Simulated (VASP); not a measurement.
BeSe3:

```
Be Se
1.0
     0.00000    3.79221    3.79221
     3.79221    0.00000    3.79221
     3.79221    3.79221    0.00000
Be Se
1 3
Direct
  0.00000 0.00000 0.00000
  0.50000 0.50000 0.50000
  0.25000 0.25000 0.25000
  0.75000 0.75000 0.75000
```

The cell was generated, and may not be a known phase.

* Program: VASP 6.6.1
* Task: relaxation of cell and atoms
* Functional: PBE
* Potentials or basis: VASP PAW PBE potentials, release 64 (Be, Se)
* Cutoff: 600 eV
* k mesh: 5 × 5 × 5
* Occupations: gaussian, width 0.2 eV
* Spin: no spin polarisation

At the start: pressure -11.3 GPa; volume 27.27 Å³/atom.

Question: How do energy, volume and symmetry change on relaxing?

Answer: Over 4 steps the energy falls by 464.9 meV/atom and the volume is 18.23 Å³/atom (-33.1 %); space group Fm-3m (No. 225, to 0.1 Å) before and after.

Step by step:
```csv
step,energy change (eV),largest force (eV/Å),pressure (GPa),volume (Å³)
1,0.0000,0.0000,-11.25,109.07
2,-1.6803,0.0000,-6.11,81.55
3,-1.8570,0.0000,-0.85,73.97
4,-1.8594,0.0000,0.15,72.91
```

Final structure:
```
Be Se
1.0
     0.00000    3.31584    3.31584
     3.31584    0.00000    3.31584
     3.31584    3.31584    0.00000
Be Se
1 3
Direct
  0.00000 0.00000 0.00000
  0.50000 0.50000 0.50000
  0.25000 0.25000 0.25000
  0.75000 0.75000 0.75000
```

Caveat: the volume moved by over 15 % at a fixed basis, so the end points are rough.

Cost: the PBE cell relaxation behind this (4 atoms in its input) took 2.1 min on one MPI rank of Intel Xeon 8481C. The command was `mpirun -np 1 vasp_std > vasp.out`. The host was shared with other jobs, which can slow a run.
